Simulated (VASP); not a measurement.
Input of a VASP 6.6.1 run:

Contents of INCAR:

```
  PREC = Accurate
  ENCUT = 600
  EDIFF = 1E-7
  ISMEAR = 0
  SIGMA = 0.1
  LREAL = F
  LASPH = T
  NELM = 120
  ALGO = Normal
  ISIF = 3
  LWAVE = F
  LCHARG = F
  GGA = CA
  IBRION = 2
  NSW = 60
  EDIFFG = -0.01
  GGA_COMPAT = F
  NELMIN = 4
```

KPOINTS

```
regular mesh
0
Gamma
  9 9 5
```

POSCAR

```
Os
1.0
    2.7341000000      0.0000000000      0.0000000000
   -1.3670500000      2.3678000000      0.0000000000
    0.0000000000      0.0000000000      4.3197000000
Os
2
Direct
    0.3333333333      0.6666666667      0.2500000000
    0.6666666667      0.3333333333      0.7500000000
```

Potentials or basis: VASP PAW LDA potentials, release 64 (Os).

Run with:

```console
$ cat potpaw_LDA.64/Os/POTCAR > POTCAR
$ mpirun -np 1 vasp_std > vasp.out
```

Problem. What does it give for the space group after relaxing (to 0.1 Å)?

Solution. P6_3/mmc (No. 194).

Problem. What does it give for the relaxed cell?

Solution. a = 2.716 Å, b = 2.716 Å, c = 4.297 Å, α = 90.00°, β = 90.00°, γ = 120.00°.

Problem. What does it give for the band gap on the k mesh?

Solution. Zero (bands 8 and 9 overlap by 3.96 eV).

Final structure:
```
CELL_PARAMETERS angstrom
2.71601 0.00000 0.00000
-1.35801 2.35214 0.00000
0.00000 0.00000 4.29696
ATOMIC_POSITIONS crystal
Os 0.33333 0.66667 0.25000
Os 0.66667 0.33333 0.75000
```

Caveat: spin-orbit coupling is left out, which moves the levels of the heavy elements. LDA usually gives volumes a few per cent too small.

The LDA cell relaxation behind this (2 atoms in its input) took 90 s of wall time on one MPI rank of Intel Xeon (Emerald Rapids). The host was shared with other jobs.
